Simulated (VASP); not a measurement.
# Te2Mo: single point with PBEsol

Te2Mo, a slab with vacuum:

```
CELL_PARAMETERS angstrom
3.53136 0.00000 0.00000
-1.76568 3.05825 0.00000
0.00000 0.00000 24.28000
ATOMIC_POSITIONS crystal
Te 0.66667 0.33333 0.30834
Te 0.66667 0.33333 0.45644
Mo 0.33333 0.66667 0.38232
```

```
Program             : VASP 6.6.1
Task                : single point
Functional          : PBEsol
Potentials or basis : VASP PAW PBE potentials, release 64 (Te, Mo_sv)
Cutoff              : 400 eV
k mesh              : 12 × 12 × 1
Occupations         : gaussian, width 0.04 eV
Spin                : no spin polarisation
```

- Largest force: 0.123 eV/Å
- Band gap on the k mesh: 1.11 eV

Forces in eV/Å, atoms in the order of the input:
```
Te   0.000  0.000  0.090
Te   0.000  0.000 -0.123
Mo   0.000  0.000  0.033
```

Levels at points of the mesh, in eV from the valence-band top:
```csv
k point,band 9,band 10,band 11,band 12,band 13,band 14,band 15,band 16,band 17,band 18
"(0.00, 0.00, 0.00)",-1.67,-1.67,-0.87,-0.87,-0.46,3.15,3.15,3.45,3.45,4.34
"(0.50, 0.00, 0.00)",-3.33,-2.30,-1.60,-0.74,-0.28,1.45,1.78,3.34,3.76,3.96
```

Run time: 110 s on 1 thread of Intel Xeon 8481C, with other jobs on the host, peak memory 0.3 GiB.

Caveat: the PAW data sets were made with another functional, which shifts forces and pressure a little; spin-orbit coupling is left out, which moves the levels of the heavy elements.
